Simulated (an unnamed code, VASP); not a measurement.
## InAs in VASP and in the unnamed code

Contents of INCAR:

```
SYSTEM = InAs
ALGO = Normal ; EDIFF = 1E-6
ENCUT = 500 ; GGA = PE
GGA_COMPAT = .FALSE. ; ISIF = 2
ISMEAR = 0 ; LASPH = .TRUE.
LCHARG = .FALSE. ; LREAL = .FALSE.
LWAVE = .FALSE. ; NBANDS = 16
NELM = 120 ; PREC = Accurate
SIGMA = 0.01
```

KPOINTS

```
k-points
0
G
  6 6 6
  0 0 0
```

File POSCAR:

```
InAs
1.0
    0.0000000000      3.0180000000      3.0180000000
    3.0180000000      0.0000000000      3.0180000000
    3.0180000000      3.0180000000      0.0000000000
In As
1 1
Direct
   -0.0165672631      0.0165672631      0.0165672631
    0.2500000000      0.2500000000      0.2500000000
```

Input for the unnamed code:

```yaml
crystal:
  lattice:
    - [0.0, 3.018, 3.018]
    - [3.018, 0.0, 3.018]
    - [3.018, 3.018, 0.0]
  atoms:
    - { symbol: In, position: [-0.016567263088137846, 0.016567263088137846, 0.016567263088137846] }
    - { symbol: As, position: [0.25, 0.25, 0.25] }
basis:
  ecutwfc: 517.016338673772
kpoints:
  mp_grid:
    grid: [6, 6, 6]
hamiltonian:
  xc: pbe
  pseudopotentials:
    kind: paw
scf:
  occupations:
    method: fixed
output:
  forces: true
```

Alike in both runs: task single point; functional PBE; k mesh 6 × 6 × 6; no spin polarisation.

```csv
,VASP,unnamed code
version,VASP 6.6.1,unnamed code
potentials or method,"VASP PAW PBE potentials, release 64 (In_d, As), cutoff 500 eV","plane waves, PAW"
occupations,"gaussian, width 0.01 eV",fixed
valence electrons in the cell,18,28
```

```csv
,VASP,unnamed code,unnamed code less VASP
rms of the force components (eV/Å),0.458,0.457,-0.0014
```

Atom by atom the forces differ by 0.001 eV/Å (rms over components). VASP's potentials hold 18 valence electrons a cell and the unnamed code's 28, so a difference there can come from the potentials and not from the codes.

Cost of the runs:

|  | VASP | unnamed code |
| --- | --- | --- |
| wall time | not given | 4.5 s |
| run on | 1 core | 1 thread |
| processor | Intel Xeon Platinum 8488C (Sapphire Rapids) | Arm Neoverse V2 |
| launch command | `mpirun -np 1 vasp_std > vasp.out` | not recorded |

Each run was timed once on a shared host, so it is rough. A time includes anything else that the run computed. The unnamed code was a development build.
